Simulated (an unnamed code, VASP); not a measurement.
# One calculation of TaN, two programs

The input INCAR:

```
PREC     = Accurate       # precision mode
ENCUT    = 520            # plane-wave cutoff, eV
EDIFF    = 1E-6           # SCF threshold, eV
ISMEAR   = -1             # smearing method
SIGMA    = 0.08           # smearing width, eV
LREAL    = False          # projectors in reciprocal space
LASPH    = True           # aspherical terms in the spheres
NELM     = 80             # most SCF steps
ALGO     = Normal         # electronic algorithm
ISIF     = 2              # what is computed and relaxed
LWAVE    = False          # write WAVECAR
LCHARG   = True           # write CHGCAR
GGA      = PE             # functional
LELF     = True           # ELF
LVHAR    = True         
NBANDS   = 33             # bands
```

Contents of KPOINTS:

```
regular mesh
0
Gamma
  13 13 1
```

Contents of POSCAR:

```
TaN
1.0
    3.1233934549      0.0000000000      0.0000000000
    0.0000000000      3.1233934549      0.0000000000
    0.0000000000      0.0000000000     20.4171000000
Ta N
3 3
Direct
    0.2500000000      0.2500000000      0.3972404933
    0.7500000000      0.7500000000      0.5000000003
    0.2500000000      0.2500000000      0.6027595063
    0.7500000000      0.7500000000      0.3844025642
    0.2500000000      0.2500000000      0.4999999991
    0.7500000000      0.7500000000      0.6155974368
```

Input for the unnamed code:

```yaml
crystal:
  lattice:
    - [3.1233934549, 0.0, 0.0]
    - [0.0, 3.1233934549, 0.0]
    - [0.0, 0.0, 20.4171]
  atoms:
    - { symbol: Ta, position: [0.25, 0.25, 0.3972404933] }
    - { symbol: "N", position: [0.75, 0.75, 0.3844025642] }
    - { symbol: Ta, position: [0.75, 0.75, 0.5000000003] }
    - { symbol: "N", position: [0.25, 0.25, 0.4999999991] }
    - { symbol: Ta, position: [0.25, 0.25, 0.6027595063] }
    - { symbol: "N", position: [0.75, 0.75, 0.6155974368] }
kpoints:
  mp_grid: { grid: [13, 13, 1] }
scf:
  occupations: { method: fermi_dirac, width: 0.08 }
hamiltonian:
  xc: pbe
  pseudopotentials: { kind: paw }
output:
  forces: true
  stress: true
  eigenvalues: true
  core_levels:
    shells: { Ta: ["4f"] }
    counted_from: fermi_level
    add_spin: false
  write_density: true
  write_potential: true
  elf: true
  volumetric_format: npy
```

Alike in both runs: task single point; functional PBE; k mesh 13 × 13 × 1; occupations fermi-dirac, width 0.08 eV; no spin polarisation.

```csv
,VASP,unnamed code
version,VASP 6.6.1,unnamed code
potentials or method,"VASP PAW PBE potentials, release 64 (Ta_pv, N)","PAW with the unnamed code's default frozen-core files, scalar-relativistic"
plane-wave cutoff (eV),520,420
valence electrons in the cell,48,54
```

The unnamed code gave:

- rms of the force components (eV/Å): 0.000

**Question.** What did VASP give for the same quantities?

**Answer.** rms of the force components (eV/Å): 0.013.

VASP's potentials hold 48 valence electrons a cell and the unnamed code's 54, so a difference there can come from the potentials and not from the codes. The unnamed code's warnings: xc potential rough in thin density.

Neither program's run includes spin-orbit coupling.

How long it took:

- unnamed code: 20 s of wall time on 2 threads of an Intel Xeon 6975P-C (Granite Rapids), started by `dft run input.yaml --threads 2 --pin off --max-ram 4096MiB --backend cpu --events-out ev --progress --plain --runs-dir out`.

Each run was timed once on a shared host, so it is rough. A time includes anything else that the run computed. The unnamed code was a development build. These times show the scale of the cost.
